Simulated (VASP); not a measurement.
A run of VASP 6.6.1:

File POSCAR:

```
Sr
1.0
    4.3118824932      0.0000000000      0.0000000000
   -2.1559412466      3.7341997773      0.0000000000
    0.0000000000      0.0000000000      7.1052994206
Sr
2
Direct
    0.3333333333      0.6666666667      0.2500000000
    0.6666666667      0.3333333333      0.7500000000
```

INCAR.step1

```
  ALGO = Normal
  EDIFF = 1E-5
  ENCUT = 550
  GGA = PE
  GGA_COMPAT = F
  ISMEAR = -1
  LASPH = T
  LCHARG = F
  LREAL = F
  LWAVE = T
  NBANDS = 17
  NELM = 120
  PREC = Accurate
  SIGMA = 0.1
```

The input INCAR.step2:

```
  ALGO = Normal
  EDIFF = 1E-6
  ENCUT = 550
  GGA_COMPAT = F
  ISIF = 2
  ISMEAR = -1
  ISTART = 1
  LASPH = T
  LCHARG = F
  LMIXTAU = T
  LREAL = F
  LWAVE = F
  METAGGA = R2SCAN
  NBANDS = 17
  NELM = 120
  PREC = Accurate
  SIGMA = 0.1
```

Contents of KPOINTS:

```
k-points
0
Gamma
  10 10 6
```

Potentials or basis: VASP PAW PBE potentials, release 64 (Sr_sv).

Run with:

```console
$ cat potpaw_PBE.64/Sr_sv/POTCAR > POTCAR
$ cp INCAR.step1 INCAR
$ mpirun -np 1 vasp_std > vasp.out
$ cp INCAR.step2 INCAR
$ mpirun -np 1 vasp_std > vasp.out
```

Hardware: 1 thread of Intel Xeon 8481C, with other jobs on the host.

Q: Estimate the wall time of this run.

A: It took 8.1 min on 1 thread of Intel Xeon 8481C, on a shared host, peak memory 0.34 GiB. Counts: k points 56.
